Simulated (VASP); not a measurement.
AlGaAs2:

```xyz
4
Lattice="4.0155 0.0000 0.0000 0.0000 4.0155 0.0000 0.0000 0.0000 5.6623" Properties=species:S:1:pos:R:3 pbc="T T T"
Al    0.0000    0.0000    0.0000
As    0.0000    2.0078    1.4115
As    2.0078    0.0000    4.2509
Ga    2.0078    2.0078    2.8312
```

Base run:

| Item | Value |
| --- | --- |
| Program | VASP 6.6.1 |
| Functional | PBE |
| Potentials or basis | VASP PAW PBE potentials, release 64 (Al, As, Ga_d) |
| Cutoff | 500 eV |
| k mesh | 6 × 6 × 4 |
| Occupations | gaussian, width 0.01 eV |
| Spin | no spin polarisation |

Its results: band gap on the k mesh 1.07 eV; pressure 2.5 GPa; largest force 0.057 eV/Å.

Task: The run is repeated on the same cell with these changes: k mesh from 6 × 6 × 4 to 2 × 2 × 2. What comes out?

Result: Band gap on the k mesh 1.02 eV (least direct gap 1.03 eV); pressure 4.4 GPa; largest force 0.273 eV/Å.

Caveats: some runs use coarse meshes.

A k mesh can miss the band edges.

Run times: of two timed runs behind this (PBE single point; inputs of 4 atoms), the shorter took 18 s of wall time and the longer 66 s, on one MPI rank of Intel Xeon 8481C. Launch command: `mpirun -np 1 vasp_std > vasp.out`. The hosts were shared with other jobs.
